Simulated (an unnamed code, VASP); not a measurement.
## One calculation of AlGaN2, two programs

File POSCAR:

```
AlGaN2
1.0
    3.1385264203      0.0000000000      0.0000000000
    0.0000000000      3.1385264203      0.0000000000
    0.0000000000      0.0000000000      4.3339095939
Al Ga N
1 1 2
Direct
    0.5000000000      0.5000000000      0.5000000000
    0.0000000000      0.0000000000      0.0000000000
    0.5000000000      0.0000000000      0.7387428355
    0.0000000000      0.5000000000      0.2612571645
```

The input INCAR.step1:

```
SYSTEM = AlGaN2
ALGO = Normal
EDIFF = 1E-5
ENCUT = 1460
GGA = PE
GGA_COMPAT = .False.
ISMEAR = 0
LASPH = .True.
LCHARG = .False.
LREAL = .False.
LWAVE = .True.
NBANDS = 21
NELM = 120
PREC = Accurate
SIGMA = 0.02
```

The input INCAR.step2:

```
SYSTEM = AlGaN2
ALGO = Normal
EDIFF = 1E-6
ENCUT = 1460
GGA_COMPAT = .False.
ISIF = 2
ISMEAR = 0
ISTART = 1
LASPH = .True.
LCHARG = .False.
LMIXTAU = .True.
LREAL = .False.
LWAVE = .False.
METAGGA = R2SCAN
NBANDS = 21
NELM = 120
PREC = Accurate
SIGMA = 0.02
```

The input KPOINTS:

```
k-points
0
Gamma
  8 8 6
  0 0 0
```

Input for the unnamed code:

```yaml
crystal:
  lattice:
    - [3.1385264203, 0.0, 0.0]
    - [0.0, 3.1385264203, 0.0]
    - [0.0, 0.0, 4.3339095939]
  atoms:
    - { symbol: Al, position: [0.5, 0.5, 0.5] }
    - { symbol: Ga, position: [0.0, 0.0, 0.0] }
    - { symbol: "N", position: [0.5, 0.0, 0.7387428355] }
    - { symbol: "N", position: [0.0, 0.5, 0.2612571645] }
basis:
  ecutwfc: 500
kpoints:
  mp_grid: { grid: [8, 8, 6] }
  band_path: { path: [VBM, CBM], npoints: 2 }
hamiltonian:
  xc: r2scan
scf:
  occupations: { method: gaussian, width: 0.02 }
output:
  forces: true
  stress: true
  eigenvalues: true
checkpoint:
  read: start.run
  write: ck
  compress: false
  write_wavefunctions: false
  write_every: 100000
```

Alike in both runs: task single point; functional r2SCAN; k mesh 8 × 8 × 6; occupations gaussian, width 0.02 eV; no spin polarisation.

```csv
,VASP,unnamed code
version,VASP 6.6.1,unnamed code
potentials or method,"VASP PAW PBE potentials, release 64 (Al, Ga_d, N_h)","scalar-relativistic, plane waves, PAW"
plane-wave cutoff (eV),1460,500
valence electrons in the cell,26,26
```

|  | VASP | unnamed code | unnamed code less VASP |
| --- | --- | --- | --- |
| gap on the k mesh at the Fermi level (eV) | 3.56 | 3.55 | -0.007 |
| least direct gap on the mesh (eV) | 3.56 | 3.55 | -0.007 |
| pressure (GPa) | 4.5 | 4.2 | -0.28 |
| traceless stress, the component that is largest in VASP (GPa) | 1.73 | 1.69 | -0.030 |
| rms of the force components (eV/Å) | 0.038 | 0.000 | -0.0377 |

VASP's potentials were made for PBE, not for r2SCAN. Atom by atom the forces differ by 0.038 eV/Å (rms over components).

Run times:

- unnamed code: 15 s of wall time on 1 thread of an Intel Xeon Platinum 8375C (Ice Lake), started by `dft run input.yaml --threads 1 --pin off --max-ram 2560MiB --backend cpu --events-out ev --progress --plain --runs-dir out`.

Each run was timed once on a host shared with other jobs, which can slow it. A run may also have computed things that aren't shown. The unnamed code was a development build.
